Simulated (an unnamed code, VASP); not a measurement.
**Na3Sb2: VASP beside the unnamed code**

```
Na Sb
1.0
     1.95264    1.12736    9.05147
    -1.95264    1.12736    9.05147
     0.00000   -2.25471    9.05147
Na Sb
3 2
Direct
  0.00000 0.00000 0.00000
  0.20950 0.20950 0.20950
  0.79050 0.79050 0.79050
  0.40000 0.40000 0.40000
  0.60000 0.60000 0.60000
```

Alike in both runs: task single point; functional PBE; k mesh 6 × 6 × 6; occupations gaussian, width 0.1 eV; no spin polarisation.

|  | VASP | unnamed code |
| --- | --- | --- |
| version | VASP 6.6.1 | unnamed code |
| potentials or method | VASP PAW PBE potentials, release 64 (Na_pv, Sb) | scalar-relativistic, plane waves, PAW |
| plane-wave cutoff (eV) | 520 | 420 |
| valence electrons in the cell | 31 | 57 |

|  | VASP | unnamed code | unnamed code less VASP |
| --- | --- | --- | --- |
| gap on the k mesh at the Fermi level (eV) | none | none | - |
| pressure (GPa) | 11.3 | 11.2 | -0.06 |
| traceless stress, the component that is largest in VASP (GPa) | 4.22 | 4.22 | 0.000 |
| rms of the force components (eV/Å) | 0.537 | 0.535 | -0.0018 |

Atom by atom the forces differ by 0.002 eV/Å (rms over components). A gap of «none» marks a metal or a gap that the smearing closes. VASP's potentials hold 31 valence electrons a cell and the unnamed code's 57, so a difference there can come from the potentials and not from the codes.

Neither program's run includes spin-orbit coupling.

Cost of the runs:

- unnamed code: 3.1 s of wall time on 1 thread of an Intel Xeon 6975P-C (Granite Rapids), started by `dft run input.yaml --threads 1 --pin off --max-ram 2560MiB --backend cpu --events-out ev --progress --plain --runs-dir out`.

Each run was timed once on a host shared with other jobs, which can slow it. A run may also have computed things that aren't shown. The unnamed code was a development build. These times show the scale of the cost.
